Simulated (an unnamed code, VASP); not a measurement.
One calculation of BP, two programs

```xyz
2
Lattice="-0.0166 2.2458 2.2458 2.2458 -0.0166 2.2458 2.2458 2.2458 -0.0166" Properties=species:S:1:pos:R:3 pbc="T T T"
B    -0.0011   -0.0011   -0.0011
P     1.1199    1.1199    1.1199
```

Change from the starting cell: strained cell.

Alike in both runs: task relaxation of the atoms; functional PBEsol; k mesh 9 × 9 × 9; occupations gaussian, width 0.02 eV; no spin polarisation.

|  | VASP | unnamed code |
| --- | --- | --- |
| version | VASP 6.6.1 | unnamed code |
| potentials or method | VASP PAW PBE potentials, release 64 (B, P), cutoff 450 eV | scalar-relativistic, plane waves, PAW |
| valence electrons in the cell | 8 | 8 |

```csv
,VASP,unnamed code,unnamed code less VASP
"gap on the k mesh at the Fermi level, each at its own relaxed structure (eV)",1.04,1.04,+0.004
```

VASP's potentials were made for PBE, not for PBEsol, and the unnamed code warns of the same on its side. The unnamed code's warnings: stress scf threshold loose.

How long it took:

|  | VASP | unnamed code |
| --- | --- | --- |
| wall time | not given | 2.2 s |
| run on | 1 core | 4 threads |
| processor | AMD EPYC 9R45 (Zen 5) | Arm Neoverse V1 |
| launch command | `mpirun -np 1 vasp_std > vasp.out` | `dft run input.yaml --threads 4 --pin off --max-ram 10240MiB --backend cpu --events-out ev --progress --plain --runs-dir out` |

Each run was timed once on a host shared with other jobs, which can slow it. The unnamed code's time covers its whole relaxation, of 3 steps. The unnamed code was a development build.
